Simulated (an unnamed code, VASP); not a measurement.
## Two plane-wave programs on GaSb

File INCAR:

```
SYSTEM = GaSb
PREC     = Accurate       ! precision mode
ENCUT    = 400            ! plane-wave cutoff, eV
EDIFF    = 1E-6           ! SCF threshold, eV
ISMEAR   = 0              ! smearing method
SIGMA    = 0.01           ! smearing width, eV
LREAL    = .False.        ! projectors in reciprocal space
LASPH    = .True.         ! aspherical terms in the spheres
NELM     = 120            ! most SCF steps
ALGO     = Normal         ! electronic algorithm
ISIF     = 2              ! what is computed and relaxed
LWAVE    = .False.        ! write WAVECAR
LCHARG   = .False.        ! write CHGCAR
LDIPOL   = .True.       
IDIPOL   = 3            
DIPOL    = 0.5 0.5 0.500
GGA      = PE             ! functional
IVDW     = 12             ! dispersion correction
NBANDS   = 16             ! bands
GGA_COMPAT= .False.      
NELMDL   = -8
```

The input KPOINTS:

```
regular mesh
0
Gamma
  9 9 1
  0 0 0
```

Contents of POSCAR:

```
GaSb
1.0
    4.2740000000      0.0000000000      0.0000000000
   -2.1370000000      3.7013925758      0.0000000000
    0.0000000000      0.0000000000     28.0000000000
Ga Sb
1 1
Direct
    0.3333333333      0.6666666667      0.5053928571
    0.6666666667      0.3333333333      0.4946071429
```

Input for the unnamed code:

```yaml
crystal:
  lattice:
    - [4.274, 0.0, 0.0]
    - [-2.137, 3.7013925758, 0.0]
    - [0.0, 0.0, 28.0]
  atoms:
    - { symbol: Ga, position: [0.3333333333, 0.6666666667, 0.5053928571] }
    - { symbol: Sb, position: [0.6666666667, 0.3333333333, 0.4946071429] }
  periodic: [true, true, false]
basis:
  ecutwfc: 420
kpoints:
  mp_grid: { grid: [9, 9, 1] }
hamiltonian:
  xc: pbe
  dispersion: d3bj
scf:
  occupations: { method: gaussian, width: 0.01 }
output:
  forces: true
  stress: true
  eigenvalues: true
  write_density: true
  write_potential: true
  elf: true
  volumetric_format: npy
```

Alike in both runs: task single point; functional PBE; dispersion D3(BJ); k mesh 9 × 9 × 1; occupations gaussian, width 0.01 eV; no spin polarisation.

```csv
,VASP,unnamed code
version,VASP 6.6.1,unnamed code
potentials or method,"VASP PAW PBE potentials, release 64 (Ga_d, Sb), cutoff 400 eV","scalar-relativistic, plane waves, PAW"
valence electrons in the cell,18,28
```

The unnamed code gave:

```
gap on the k mesh at the Fermi level (eV) : 0.40
least direct gap on the mesh (eV)         : 0.99
rms of the force components (eV/Å)        : 0.301
```

Problem. What did VASP give for the same quantities?

Solution. gap on the k mesh at the Fermi level (eV): 0.39; least direct gap on the mesh (eV): 0.99; rms of the force components (eV/Å): 0.297.

Atom by atom the forces differ by 0.004 eV/Å (rms over components). VASP's potentials hold 18 valence electrons a cell and the unnamed code's 28, so a difference there can come from the potentials and not from the codes.

Neither program's run includes spin-orbit coupling.

Run times:

- unnamed code: 17 s of wall time on 1 thread of an Arm Neoverse V1, started by `dft run input.yaml --threads 1 --pin off --max-ram 3072MiB --backend cpu --events-out ev --progress --plain --runs-dir out`.

Each time is that of a single run on a shared host, so it is rough. A run may also have computed things that aren't shown. The unnamed code was a development build.
